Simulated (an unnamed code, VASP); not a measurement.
One calculation of FePt4, two programs

```
Fe Pt
1.0
     2.20430    1.27265    4.49951
    -2.20430    1.27265    4.49951
     0.00000   -2.54531    4.49951
Fe Pt
1 4
Direct
  0.00000 0.00000 0.00000
  0.60000 0.60000 0.60000
  0.80000 0.80000 0.80000
  0.20000 0.20000 0.20000
  0.40000 0.40000 0.40000
```

Alike in both runs: task single point; functional PBE; k mesh 6 × 6 × 6; occupations gaussian, width 0.1 eV; collinear spin.

|  | VASP | unnamed code |
| --- | --- | --- |
| version | VASP 6.6.1 | unnamed code |
| potentials or method | VASP PAW PBE potentials, release 64 (Fe, Pt) | scalar-relativistic, plane waves, PAW |
| plane-wave cutoff (eV) | 520 | 420 |
| valence electrons in the cell | 48 | 88 |

|  | VASP | unnamed code | unnamed code less VASP |
| --- | --- | --- | --- |
| gap on the k mesh at the Fermi level (eV) | none | none | - |
| pressure (GPa) | 2.6 | 3.0 | +0.42 |
| traceless stress, the component that is largest in VASP (GPa) | -0.07 | -0.05 | +0.027 |
| rms of the force components (eV/Å) | 0.215 | 0.221 | +0.0062 |
| net moment per atom (μB) | 0.71 | 0.71 | +0.004 |
| size of the moment on the site where the two differ most (μB) | 3.13 | 3.17 | +0.039 |

Site moments also hang on the region over which each program counts them. Atom by atom the forces differ by 0.006 eV/Å (rms over components). A gap of «none» marks a metal or a gap that the smearing closes. VASP's potentials hold 48 valence electrons a cell and the unnamed code's 88, so a difference there can come from the potentials and not from the codes.

Neither program's run includes spin-orbit coupling.

Cost of the runs:

- unnamed code: 6.2 s of wall time on 4 threads of an Arm Neoverse V2, started by `dft run input.yaml --threads 4 --pin off --max-ram 8192MiB --backend cpu --events-out ev --progress --plain --runs-dir out`.

Each time is that of a single run on a shared host, so it is rough. A time includes anything else that the run computed. The unnamed code was a development build.
